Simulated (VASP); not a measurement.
# Te4IrPt4 (a cell with a defect) in VASP: single point with r2SCAN

Aim: the single point of Te4IrPt4 (a cell with a defect) with r2SCAN.

All numbers are computed with VASP 6.6.1; they aren't measurements. Logs are shortened: lines on timing, memory, paths and dates and some standing lists are left out, and cuts for length are marked.

## Step 1: The cell of the first run

The cell holds a defect, 9 atoms: a = 7.327 Å, b = 4.165 Å, c = 7.362 Å, α = 89.62°, β = 109.97°, γ = 90.00°.

## Step 2: Single point, r2SCAN

POSCAR

```
Te4IrPt4
1.0
    3.6633850000      6.3452320000      0.0385820000
    3.6070520000     -2.0825420000     -0.0136940000
   -1.2171240000     -2.1590030000     -6.9322590000
Te Pt Ir
4 4 1
Direct
    0.1555720000      0.7424120000      0.7080330000
    0.6733990000      0.2493980000      0.6929660000
    0.3380080000      0.7810900000      0.3075210000
    0.8476440000      0.2559150000      0.2703020000
    0.3461290000      0.2529690000      0.8728500000
    0.8290160000      0.8099790000      0.8892270000
    0.1308130000      0.2000210000      0.1268310000
    0.5847040000      0.7497310000      0.1040330000
    0.0082180000      0.7977040000      0.2227020000
```

INCAR.step1

```
SYSTEM = Te4IrPt4
PREC = Accurate
ENCUT = 440
ISMEAR = -1
SIGMA = 0.0755
LREAL = .False.
LASPH = .True.
NELM = 120
NBANDS = 46
GGA = PE
ALGO = Normal
EDIFF = 1E-5
LWAVE = .True.
LCHARG = .False.
GGA_COMPAT = .False.
```

INCAR.step2

```
SYSTEM = Te4IrPt4
PREC = Accurate
ENCUT = 440
EDIFF = 1E-6
ISMEAR = -1
SIGMA = 0.0755
LREAL = .False.
LASPH = .True.
NELM = 120
ALGO = Normal
ISIF = 2
LWAVE = .False.
LCHARG = .False.
METAGGA = R2SCAN
LMIXTAU = .True.
NBANDS = 46
ISTART = 1
GGA_COMPAT = .False.
```

KPOINTS

```
Automatic mesh
0
Gamma
  3 4 3
  0.5 0 0.5
```

Potentials or basis: VASP PAW PBE potentials, release 64 (Te, Pt, Ir).

Launch:

```sh
$ cat potpaw_PBE.64/Te/POTCAR potpaw_PBE.64/Pt/POTCAR potpaw_PBE.64/Ir/POTCAR > POTCAR
$ cp INCAR.step1 INCAR
$ mpirun -np 1 vasp_std > vasp.out
$ cp INCAR.step2 INCAR
$ mpirun -np 1 vasp_std > vasp.out
```

OUTCAR:

```text
SYSTEM = Te4IrPt4
   PREC = Accurate
   ENCUT = 440
   EDIFF = 1E-6
   ISMEAR = -1
   LREAL = .False.
   LASPH = .True.
   NELM = 120
   ISIF = 2
   METAGGA = R2SCAN
   ISTART = 1

 ion  position               nearest neighbor table
   1  0.156  0.742  0.708-   5 2.53   5 2.61   6 3.13   9 3.37   8 3.48   3 3.63
   2  0.673  0.249  0.693-   6 2.36   6 2.79   5 3.11   3 3.63
   3  0.338  0.781  0.308-   9 2.28   7 2.39   8 2.72   7 2.93   1 3.63   2 3.63
   4  0.848  0.256  0.270-   9 2.33   9 2.62   7 2.64   8 2.79   8 2.84   6 3.34   6 3.59
   5  0.346  0.253  0.873-   1 2.53   1 2.61   7 2.84   8 2.87   8 2.88   2 3.11
   6  0.829  0.810  0.889-   9 2.36   2 2.36   8 2.77   2 2.79   7 2.83   1 3.13   4 3.34   7 3.42
                             4 3.59
   7  0.131  0.200  0.127-   9 2.13   3 2.39   4 2.64   9 2.82   6 2.83   5 2.84   3 2.93   6 3.42

   8  0.585  0.750  0.104-   3 2.72   6 2.77   4 2.79   4 2.84   5 2.87   5 2.88   9 2.93   1 3.48

   9  0.008  0.798  0.223-   7 2.13   3 2.28   4 2.33   6 2.36   4 2.62   7 2.82   8 2.93   1 3.37

  LATTYP: Found a triclinic cell.
 ALAT       =     7.3619901948
 B/A-ratio  =     0.9952371565
 C/A-ratio  =     0.5657562787
 COS(alpha) =     0.0000236027
 COS(beta)  =     0.0065522882
 COS(gamma) =     0.3415900994

  Lattice vectors:

 A1 = (   1.2171240000,   2.1590030000,   6.9322590000)
 A2 = (   3.6633850000,   6.3452320000,   0.0385820000)
 A3 = (  -3.6070520000,   2.0825420000,   0.0136940000)

Analysis of symmetry for initial positions (statically):
=====================================================================
 Subroutine PRICEL returns:
 Original cell was already a primitive cell.

 Routine SETGRP: Setting up the symmetry group for a
 triclinic supercell.

 Subroutine GETGRP returns: Found  1 space group operations
 (whereof  1 operations were pure point group operations)
 out of a pool of  2 trial point group operations.

The static configuration has the point symmetry C_1 .

Analysis of symmetry for dynamics (positions and initial velocities):
=====================================================================
 Subroutine PRICEL returns:
 Original cell was already a primitive cell.

 Routine SETGRP: Setting up the symmetry group for a
 triclinic supercell.

 Subroutine GETGRP returns: Found  1 space group operations
 (whereof  1 operations were pure point group operations)
 out of a pool of  2 trial point group operations.

The dynamic configuration has the point symmetry C_1 .

 Subroutine INISYM returns: Found  1 space group operations
 (whereof  1 operations are pure point group operations),
 and found     1 'primitive' translations

----------------------------------------------------------------------------------------

                                     Primitive cell

  volume of cell :     211.1491

  direct lattice vectors                    reciprocal lattice vectors
     3.663385000  6.345232000  0.038582000     0.068232140  0.118502451 -0.048886535
     3.607052000 -2.082542000 -0.013694000     0.207926497 -0.120050591  0.000882434
    -1.217124000 -2.159003000 -6.932259000    -0.000030987  0.000896682 -0.144526946

  length of vectors
     7.326926188  4.165092176  7.361990195     0.145218281  0.240096546  0.144529731

  position of ions in fractional coordinates (direct lattice)
     0.155572000  0.742412000  0.708033000
     0.673399000  0.249398000  0.692966000
     0.338008000  0.781090000  0.307521000
     0.847644000  0.255915000  0.270302000
     0.346129000  0.252969000  0.872850000
     0.829016000  0.809979000  0.889227000
     0.130813000  0.200021000  0.126831000
     0.584704000  0.749731000  0.104033000
     0.008218000  0.797704000  0.222702000

  ion indices of the primitive-cell ions
   primitive index   ion index
                 1           1
                 2           2
                 3           3
                 4           4
                 5           5
                 6           6
                 7           7
                 8           8
                 9           9

----------------------------------------------------------------------------------------

 KPOINTS: Automatic mesh

Automatic generation of k-mesh.
 Grid dimensions read from file:
 generate k-points for:    3    4    3

 Generating k-lattice:

  Cartesian coordinates                     Fractional coordinates (reciprocal lattice)
     0.022744047  0.039500817 -0.016295512     0.333333333  0.000000000  0.000000000
     0.051981624 -0.030012648  0.000220608     0.000000000  0.250000000 -0.000000000
    -0.000010329  0.000298894 -0.048175649    -0.000000000  0.000000000  0.333333333

  Length of vectors
     0.048406094  0.060024136  0.048176577

  Shift w.r.t. Gamma in fractional coordinates (k-lattice)
     0.500000000  0.000000000  0.500000000

 Subroutine IBZKPT returns following result:
 ===========================================

 Found     19 irreducible k-points:

 Following reciprocal coordinates:
            Coordinates               Weight
  0.166667  0.000000  0.166667      2.000000
  0.500000  0.000000  0.166667      2.000000
 -0.166667 -0.000000  0.166667      2.000000
  0.166667  0.250000  0.166667      2.000000
  0.500000  0.250000  0.166667      2.000000
 -0.166667  0.250000  0.166667      2.000000
[... 11 lines left out ...]
  0.166667  0.500000  0.500000      2.000000
  0.500000  0.500000  0.500000      1.000000
   k-points           NKPTS =     19   k-points in BZ     NKDIM =     19   number of bands    NBANDS=     46
   number of dos      NEDOS =    301   number of ions     NIONS =      9
   total plane-waves  NPLWV =  70000
   dimension x,y,z NGX =    50 NGY =   28 NGZ =   50
   dimension x,y,z NGXF=   100 NGYF=   56 NGZF=  100
   ions per type =               4   4   1
   NGX,Y,Z   is equivalent  to a cutoff of  11.34, 11.18, 11.29 a.u.
   NGXF,Y,Z  is equivalent  to a cutoff of  22.69, 22.35, 22.58 a.u.
 SYSTEM =  Te4IrPt4
   PREC   = accura    normal or accurate (medium, high low for compatibility)
   ISTART =      1    job   : 0-new  1-cont  2-samecut
   ICHARG =      0    charge: 1-file 2-atom 10-const
   ISPIN  =      1    spin polarized calculation?
   LNONCOLLINEAR =      F non collinear calculations
   LSORBIT =      F    spin-orbit coupling
   LASPH  =      T    aspherical Exc in radial PAW
   ENCUT  =  440.0 eV  32.34 Ry    5.69 a.u.  12.53  7.12 12.59*2*pi/ulx,y,z
   NELM   =    120;   NELMIN=  2; NELMDL=  0     # of ELM steps
   EDIFF  = 0.1E-05   stopping-criterion for ELM
   LREAL  =      F    real-space projection
   EDIFFG = 0.1E-04   stopping-criterion for IOM
   NSW    =      0    number of steps for IOM
   IBRION =     -1    ionic relax: 0-MD 1-quasi-New 2-CG
   NFREE  =      0    steps in history (QN), initial steepest desc. (CG)
   ISIF   =      2    stress and relaxation
   ISYM   =      2    0-nonsym 1-usesym 2-fastsym
   POTIM  = 0.5000    time-step for ionic-motion
   TEBEG  =    0.0;   TEEND  =   0.0 temperature during run
   PSTRESS=    0.0 pullay stress
   NELECT =      73.0000    total number of electrons
   NUPDOWN=      -1.0000    fix difference up-down
   EMIN   =  10.00;   EMAX   =-10.00  energy-range for DOS
   EFERMI =   0.00;   METHOD = LEGACY
   ISMEAR =    -1;   SIGMA  =   0.08  broadening in eV -4-tet -1-fermi 0-gaus
   EFERMI_NEDOS =   21; number of points for ismear=-14 and -15
   IALGO  =     38    algorithm
   IMIX   =      4    mixing-type and parameters
     AMIX     =   0.40;   BMIX     =  1.00
     AMIX_MAG =   1.60;   BMIX_MAG =  1.00
  volume/ion in A,a.u.               =      23.46       158.32
  Fermi-wavevector in a.u.,A,eV,Ry     =   1.148998  2.171292 17.962371  1.320197
  Thomas-Fermi vector in A             =   2.285670
   LORBIT       =      0    0 simple, 1 ext, 2 COOP (PROOUT), +10 PAW based schemes
   METAGGA = R2SCAN    functional components
   LHFCALC =     F    Hartree Fock is set to
   AEXX    =    0.0000 exact exchange contribution
   IVDW    =     0    specifies the selected vdW correction
   LEPSILON=     F    determine dielectric tensor
   LRPA    =     F    only Hartree local field effects (RPA)
 non-spin polarized calculation
  energy-cutoff  :      440.00
  volume of cell :      211.15
 maximum number of plane-waves:      4446
   NGX = 25   NGY = 15   NGZ = 25

 number of electron      73.0000004 magnetization

 Free energy of the ion-electron system (eV)
  ---------------------------------------------------
  ext. energy  EPLUGINS =         0.00000000
  ---------------------------------------------------
  free energy    TOTEN  =      -354.61045624 eV

  energy without entropy =     -354.49933452  energy(sigma->0) =     -354.55489538

 E-fermi :   7.5517     XC(G=0): -11.2826

 val. band max:        7.5209626361   @ k =   0.5000   0.2500   0.5000
 cond. band min:       7.5583118938   @ k =  -0.1667   0.2500   0.1667
 fundamental gap:      0.0373492577
 Fermi energy:         7.5516556479

 k-point     1 :       0.1667    0.0000    0.1667
  band No.  band energies     occupation
      1      -6.6775      2.00000
      2      -5.6501      2.00000
      3      -4.9690      2.00000
      4      -4.5144      2.00000
      5      -0.2207      2.00000
      6       0.0654      2.00000
[... 38 lines left out ...]
     45      11.6994      0.00000
     46      12.0895      0.00000

 k-point     2 :       0.5000    0.0000    0.1667
  band No.  band energies     occupation
      1      -6.5428      2.00000
      2      -5.8238      2.00000
      3      -4.8415      2.00000
      4      -4.6520      2.00000
      5      -0.4419      2.00000
      6       0.0897      2.00000
[... 38 lines left out ...]
     45      11.4641      0.00000
     46      12.4667      0.00000

 k-point     3 :      -0.1667   -0.0000    0.1667
  band No.  band energies     occupation
      1      -6.7113      2.00000
      2      -5.6093      2.00000
      3      -4.9114      2.00000
      4      -4.5567      2.00000
      5      -0.2073      2.00000
      6       0.0582      2.00000
[... 38 lines left out ...]
     45      12.0998      0.00000
     46      12.3990      0.00000

 k-point     4 :       0.1667    0.2500    0.1667
  band No.  band energies     occupation
      1      -6.3074      2.00000
      2      -5.5618      2.00000
      3      -4.7255      2.00000
      4      -4.3642      2.00000
      5      -0.3952      2.00000
      6       0.1809      2.00000
[... 675 lines left out ...]
     45      11.9675      0.00000
     46      12.8829      0.00000

 k-point    18 :       0.1667    0.5000    0.5000
  band No.  band energies     occupation
      1      -5.7726      2.00000
      2      -5.5226      2.00000
      3      -4.3818      2.00000
      4      -4.3686      2.00000
      5      -0.5848      2.00000
      6       0.1843      2.00000
[... 38 lines left out ...]
     45      11.4204      0.00000
     46      13.0714      0.00000

 k-point    19 :       0.5000    0.5000    0.5000
  band No.  band energies     occupation
      1      -5.7391      2.00000
      2      -5.5264      2.00000
      3      -4.3804      2.00000
      4      -4.3592      2.00000
      5      -0.7586      2.00000
      6       0.1947      2.00000
[... 38 lines left out ...]
     45      11.6302      0.00000
     46      12.5894      0.00000

------------------------ aborting loop because EDIFF is reached ----------------------------------------

  FORCE on cell =-STRESS in cart. coord.  units (eV):
  Direction    XX          YY          ZZ          XY          YZ          ZX
  --------------------------------------------------------------------------------------
  -------------------------------------------------------------------------------------
  Total       28.0295956     20.6783579     15.1391800     -2.0543561     -8.3511589      9.5876089
  in kB      212.6856438    156.9052201    114.8745167    -15.5882395    -63.3677217     72.7497753
  external PRESSURE =     161.4884602 kB  Pullay stress =       0.0000000 kB

 VOLUME and BASIS-vectors are now :
 -----------------------------------------------------------------------------
  energy-cutoff  :      440.00
  volume of cell :      211.15
      direct lattice vectors                 reciprocal lattice vectors
     3.663385000  6.345232000  0.038582000     0.068232140  0.118502451 -0.048886535
     3.607052000 -2.082542000 -0.013694000     0.207926497 -0.120050591  0.000882434
    -1.217124000 -2.159003000 -6.932259000    -0.000030987  0.000896682 -0.144526946

 POSITION                                       TOTAL-FORCE (eV/Angst)
 -----------------------------------------------------------------------------------
      2.38607     -2.08761     -4.91243         0.104822     -0.613752     -0.256423
      2.52309      2.25738     -4.78125         1.339398     -2.774550      1.186281
      3.68139     -0.14585     -2.12947         1.588238      8.037936     -2.593504
      3.69935      4.26196     -1.84460         0.553227     -5.778414     -2.153706
      1.11811     -0.21504     -6.04093         0.189264      0.836562     -0.711276
      4.87634      1.65364     -6.14346        -2.180542      2.152522      3.334227
      1.04634      0.13966     -0.87692        15.115331      0.030065      6.340774
      4.71969      1.92413     -0.70889        -0.081209     -0.420865      1.007056
      2.63641     -2.08992     -1.55443       -16.628529     -1.469504     -6.153428
 -----------------------------------------------------------------------------------
    total drift:                               -0.000758     -0.000248      0.000256

  FREE ENERGIE OF THE ION-ELECTRON SYSTEM (eV)
  ---------------------------------------------------
  free  energy   TOTEN  =      -354.6104562373 eV

  energy  without entropy=     -354.4993345151  energy(sigma->0) =     -354.55489538
```

Wall time 11 min (1 thread of Intel Xeon 8481C, shared host); peak memory 0.35 GiB.

Results:

- Free energy: -354.6105 eV
- Pressure: 16.1 GPa
- Largest force: 17.791 eV/Å
- Band gap on the k mesh: zero (an odd number of electrons rules out a gap without spin polarisation)

Forces on the atoms (eV/Å):
```
Te    0.105  -0.614  -0.256
Te    1.339  -2.775   1.186
Te    1.588   8.038  -2.594
Te    0.553  -5.778  -2.154
Pt    0.189   0.837  -0.711
Pt   -2.181   2.153   3.334
Pt   15.115   0.030   6.341
Pt   -0.081  -0.421   1.007
Ir  -16.629  -1.470  -6.153
```

Caveat: the k points lie up to 0.38 Å⁻¹ apart, too coarse for converged energies and pressures of a metal; the PAW data sets were made with another functional, which shifts forces and pressure a little; spin-orbit coupling is left out, which moves the levels of the heavy elements; an odd number of electrons without spin polarisation forces a metal; a magnetic or distorted state may lie lower.

The gap in the log of VASP goes by the Fermi energy; the results here count the filled bands.